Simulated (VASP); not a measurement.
# Rh (Im-3m) in VASP: further runs, part 2 of 3

VASP 6.6.1. The steps go on from the part before.

### Step 5. Single point, PBE (volume scaled by 1.05)

The input, INCAR:

```
PREC = Accurate ; ENCUT = 520
EDIFF = 1E-6 ; ISMEAR = -1
SIGMA = 0.05 ; LREAL = False
LASPH = True ; NELM = 60
ALGO = Normal ; ISIF = 2
LWAVE = False ; LCHARG = False
GGA = PE ; NBANDS = 14
```

The input, KPOINTS:

```
Automatic mesh
0
Gamma
  16 16 16
```

The input, POSCAR:

```
Rh
1.0
   -1.5603997515      1.5603997515      1.5603997515
    1.5603997515     -1.5603997515      1.5603997515
    1.5603997515      1.5603997515     -1.5603997515
Rh
1
Direct
    0.0000000000      0.0000000000      0.0000000000
```

Potentials or basis: VASP PAW PBE potentials, release 64 (Rh_pv).

On the command line:

```sh
> cat potpaw_PBE.64/Rh_pv/POTCAR > POTCAR
> mpirun -np 1 vasp_std > vasp.out
```

OUTCAR:

```text
PREC = Accurate
   ENCUT = 520
   EDIFF = 1E-6
   ISMEAR = -1
   LREAL = False
   LASPH = True
   NELM = 60
   ISIF = 2
   GGA = PE

 ion  position               nearest neighbor table
   1  0.000  0.000  0.000-

  LATTYP: Found a body centered cubic cell.
 ALAT       =     3.1207995030

  Lattice vectors:

 A1 = (  -1.5603997515,   1.5603997515,   1.5603997515)
 A2 = (   1.5603997515,  -1.5603997515,   1.5603997515)
 A3 = (   1.5603997515,   1.5603997515,  -1.5603997515)

Analysis of symmetry for initial positions (statically):
=====================================================================
 Subroutine PRICEL returns:
 Original cell was already a primitive cell.

 Routine SETGRP: Setting up the symmetry group for a
 body centered cubic supercell.

 Subroutine GETGRP returns: Found 48 space group operations
 (whereof 48 operations were pure point group operations)
 out of a pool of 48 trial point group operations.

The static configuration has the point symmetry O_h .

Analysis of symmetry for dynamics (positions and initial velocities):
=====================================================================
 Subroutine PRICEL returns:
 Original cell was already a primitive cell.

 Routine SETGRP: Setting up the symmetry group for a
 body centered cubic supercell.

 Subroutine GETGRP returns: Found 48 space group operations
 (whereof 48 operations were pure point group operations)
 out of a pool of 48 trial point group operations.

The dynamic configuration has the point symmetry O_h .

 Subroutine INISYM returns: Found 48 space group operations
 (whereof 48 operations are pure point group operations),
 and found     1 'primitive' translations

----------------------------------------------------------------------------------------

                                     Primitive cell

  volume of cell :      15.1973

  direct lattice vectors                    reciprocal lattice vectors
    -1.560399752  1.560399752  1.560399752     0.000000000  0.320430710  0.320430710
     1.560399752 -1.560399752  1.560399752     0.320430710  0.000000000  0.320430710
     1.560399752  1.560399752 -1.560399752     0.320430710  0.320430710  0.000000000

  length of vectors
     2.702691650  2.702691650  2.702691650     0.453157456  0.453157456  0.453157456

  position of ions in fractional coordinates (direct lattice)
     0.000000000  0.000000000  0.000000000

  ion indices of the primitive-cell ions
   primitive index   ion index
                 1           1

----------------------------------------------------------------------------------------

 KPOINTS: Automatic mesh

Automatic generation of k-mesh.
 Grid dimensions read from file:
 generate k-points for:   16   16   16

 Generating k-lattice:

  Cartesian coordinates                     Fractional coordinates (reciprocal lattice)
     0.000000000  0.020026919  0.020026919     0.062500000  0.000000000  0.000000000
     0.020026919  0.000000000  0.020026919     0.000000000  0.062500000  0.000000000
     0.020026919  0.020026919  0.000000000     0.000000000  0.000000000  0.062500000

  Length of vectors
     0.028322341  0.028322341  0.028322341

  Shift w.r.t. Gamma in fractional coordinates (k-lattice)
     0.000000000  0.000000000  0.000000000

 Subroutine IBZKPT returns following result:
 ===========================================

 Found    145 irreducible k-points:

 Following reciprocal coordinates:
            Coordinates               Weight
  0.000000  0.000000  0.000000      1.000000
  0.062500  0.000000  0.000000     12.000000
  0.125000  0.000000  0.000000     12.000000
  0.187500  0.000000  0.000000     12.000000
  0.250000  0.000000  0.000000     12.000000
  0.312500  0.000000  0.000000     12.000000
[... 16 lines left out ...]
  0.187500  0.187500  0.000000     24.000000
  0.250000  0.187500  0.000000     48.000000
 [... further k-points ...]
   k-points           NKPTS =    145   k-points in BZ     NKDIM =    145   number of bands    NBANDS=     14
   number of dos      NEDOS =    301   number of ions     NIONS =      1
   total plane-waves  NPLWV =   8000
   dimension x,y,z NGX =    20 NGY =   20 NGZ =   20
   dimension x,y,z NGXF=    40 NGYF=   40 NGZF=   40
   ions per type =               1
   NGX,Y,Z   is equivalent  to a cutoff of  12.30, 12.30, 12.30 a.u.
   NGXF,Y,Z  is equivalent  to a cutoff of  24.60, 24.60, 24.60 a.u.
 SYSTEM =  unknown system
   PREC   = accura    normal or accurate (medium, high low for compatibility)
   ISTART =      0    job   : 0-new  1-cont  2-samecut
   ICHARG =      2    charge: 1-file 2-atom 10-const
   ISPIN  =      1    spin polarized calculation?
   LNONCOLLINEAR =      F non collinear calculations
   LSORBIT =      F    spin-orbit coupling
   LASPH  =      T    aspherical Exc in radial PAW
   ENCUT  =  520.0 eV  38.22 Ry    6.18 a.u.   5.03  5.03  5.03*2*pi/ulx,y,z
   NELM   =     60;   NELMIN=  2; NELMDL= -5     # of ELM steps
   EDIFF  = 0.1E-05   stopping-criterion for ELM
   LREAL  =      F    real-space projection
   EDIFFG = 0.1E-04   stopping-criterion for IOM
   NSW    =      0    number of steps for IOM
   IBRION =     -1    ionic relax: 0-MD 1-quasi-New 2-CG
   NFREE  =      0    steps in history (QN), initial steepest desc. (CG)
   ISIF   =      2    stress and relaxation
   ISYM   =      2    0-nonsym 1-usesym 2-fastsym
   POTIM  = 0.5000    time-step for ionic-motion
   TEBEG  =    0.0;   TEEND  =   0.0 temperature during run
   PSTRESS=    0.0 pullay stress
   NELECT =      15.0000    total number of electrons
   NUPDOWN=      -1.0000    fix difference up-down
   EMIN   =  10.00;   EMAX   =-10.00  energy-range for DOS
   EFERMI =   0.00;   METHOD = LEGACY
   ISMEAR =    -1;   SIGMA  =   0.05  broadening in eV -4-tet -1-fermi 0-gaus
   EFERMI_NEDOS =   21; number of points for ismear=-14 and -15
   IALGO  =     38    algorithm
   IMIX   =      4    mixing-type and parameters
     AMIX     =   0.40;   BMIX     =  1.00
     AMIX_MAG =   1.60;   BMIX_MAG =  1.00
  volume/ion in A,a.u.               =      15.20       102.56
  Fermi-wavevector in a.u.,A,eV,Ry     =   1.629982  3.080219 36.148505  2.656840
  Thomas-Fermi vector in A             =   2.722358
   LORBIT       =      0    0 simple, 1 ext, 2 COOP (PROOUT), +10 PAW based schemes
   GGA     = PE    functional components
   LHFCALC =     F    Hartree Fock is set to
   AEXX    =    0.0000 exact exchange contribution
   IVDW    =     0    specifies the selected vdW correction
   LEPSILON=     F    determine dielectric tensor
   LRPA    =     F    only Hartree local field effects (RPA)
 non-spin polarized calculation
  energy-cutoff  :      520.00
  volume of cell :       15.20
 maximum number of plane-waves:       420
   NGX =  9   NGY =  9   NGZ =  9

 number of electron      15.0000004 magnetization

 Free energy of the ion-electron system (eV)
  ---------------------------------------------------
  ext. energy  EPLUGINS =         0.00000000
  ---------------------------------------------------
  free energy    TOTEN  =        -6.89012838 eV

  energy without entropy =       -6.86537617  energy(sigma->0) =       -6.87775228

 E-fermi :  10.0008     XC(G=0): -13.3771

 val. band max:        9.9919141475   @ k =   0.2500   0.2500   0.0625
 cond. band min:      10.0021216998   @ k =   0.3750   0.1250   0.0625
 fundamental gap:      0.0102075523
 Fermi energy:        10.0007866580

 k-point     1 :       0.0000    0.0000    0.0000
  band No.  band energies     occupation
      1     -35.9011      2.00000
      2     -35.9011      2.00000
      3     -35.9011      2.00000
      4       2.9317      2.00000
      5       7.4620      2.00000
      6       7.4620      2.00000
      7       7.4620      2.00000
      8       9.6276      1.99885
      9       9.6276      1.99885
     10      28.3533      0.00000
     11      28.3533      0.00000
     12      28.3533      0.00000
     13      31.2640      0.00000
     14      37.3850      0.00000
[... 375 lines left out ...]
 k-point    24 :       0.2500    0.1875    0.0000
  band No.  band energies     occupation
      1     -36.3143      2.00000
      2     -36.0742      2.00000
      3     -35.9451      2.00000
      4       5.6790      2.00000
      5       6.5702      2.00000
      6       7.4959      2.00000
      7       9.2475      2.00000
      8      10.0223      0.78781
      9      12.1335      0.00000
     10      22.3757      0.00000
     11      23.9061      0.00000
     12      27.8941      0.00000
     13      31.2652      0.00000
     14      31.8347      0.00000

 [... further k-points ...]

------------------------ aborting loop because EDIFF is reached ----------------------------------------

  FORCE on cell =-STRESS in cart. coord.  units (eV):
  Direction    XX          YY          ZZ          XY          YZ          ZX
  --------------------------------------------------------------------------------------
  -------------------------------------------------------------------------------------
  Total       -0.9485455     -0.9485455     -0.9485455      0.0000000      0.0000000     -0.0000000
  in kB     -100.0002609   -100.0002609   -100.0002609      0.0000000      0.0000000     -0.0000000
  external PRESSURE =    -100.0002609 kB  Pullay stress =       0.0000000 kB

 VOLUME and BASIS-vectors are now :
 -----------------------------------------------------------------------------
  energy-cutoff  :      520.00
  volume of cell :       15.20
      direct lattice vectors                 reciprocal lattice vectors
    -1.560399752  1.560399752  1.560399752     0.000000000  0.320430710  0.320430710
     1.560399752 -1.560399752  1.560399752     0.320430710  0.000000000  0.320430710
     1.560399752  1.560399752 -1.560399752     0.320430710  0.320430710  0.000000000

 POSITION                                       TOTAL-FORCE (eV/Angst)
 -----------------------------------------------------------------------------------
      0.00000      0.00000      0.00000        -0.000000      0.000000      0.000000
 -----------------------------------------------------------------------------------
    total drift:                               -0.000000     -0.000000      0.000000

  FREE ENERGIE OF THE ION-ELECTRON SYSTEM (eV)
  ---------------------------------------------------
  free  energy   TOTEN  =        -6.8901283849 eV

  energy  without entropy=       -6.8653761657  energy(sigma->0) =       -6.87775228
```

stdout:

```text
POSCAR found type information on POSCAR Rh
 POSCAR found :  1 types and       1 ions
 scaLAPACK will be used
 LDA part: xc-table for (Slater+PW92), standard interpolation
 POSCAR, INCAR and KPOINTS ok, starting setup
 FFT: planning ... GRIDC
 FFT: planning ... GRID_SOFT
 FFT: planning ... GRID
 WAVECAR not read
 entering main loop
```

It took 33 s on 1 thread of AMD EPYC 7R13, shared host; peak memory 0.11 GiB.

What came out:

```
Free energy : -6.8901 eV
Pressure    : -10.0 GPa
```

(Continued in part 3 of 3.)
